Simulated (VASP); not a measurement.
Set up this calculation in VASP 6.6.1, as the native input.

```
Task                   : single point
Functional             : PBE
Potentials or basis    : VASP PAW PBE potentials, release 64 (Hf_pv, C)
Cutoff                 : 600 eV
k mesh                 : 16 × 16 × 16
Occupations            : gaussian, width 0.1 eV
Spin                   : no spin polarisation
Dipole correction      : no
Further INCAR settings : ALGO = Normal; EDIFF = 1e-06; NBANDS = 14
```

The structure of HfC lies in POSCAR:

```
HfC
1.0
    0.0000000000      2.3259148667      2.3259148667
    2.3259148667      0.0000000000      2.3259148667
    2.3259148667      2.3259148667      0.0000000000
Hf C
1 1
Direct
    0.5000000000      0.5000000000      0.5000000000
    0.0000000000      0.0000000000      0.0000000000
```

These files were run (other wordings do the same):

INCAR

```
SYSTEM = HfC
ALGO = Normal ; EDIFF = 1E-6
ENCUT = 600 ; GGA = PE
GGA_COMPAT = .FALSE. ; ISIF = 2
ISMEAR = 0 ; LASPH = .TRUE.
LCHARG = .FALSE. ; LREAL = .FALSE.
LWAVE = .FALSE. ; NBANDS = 14
NELM = 120 ; PREC = Accurate
SIGMA = 0.1
```

KPOINTS

```
k-points
0
G
  16 16 16
  0 0 0
```

Potentials or basis: VASP PAW PBE potentials, release 64 (Hf_pv, C).

Command:

```sh
$ cat potpaw_PBE.64/Hf_pv/POTCAR potpaw_PBE.64/C/POTCAR > POTCAR
$ mpirun -np 1 vasp_std > vasp.out
```

It gave:

| Property | Result |
| --- | --- |
| Pressure | -0.8 GPa |
| Band gap on the k mesh | zero (bands 7 and 8 overlap by 1.42 eV) |

Caveat: spin-orbit coupling is left out, which moves the levels of the heavy elements.

Run time: 55 s on 1 thread of Intel Xeon 8481C, on a shared host, peak memory 0.21 GiB.
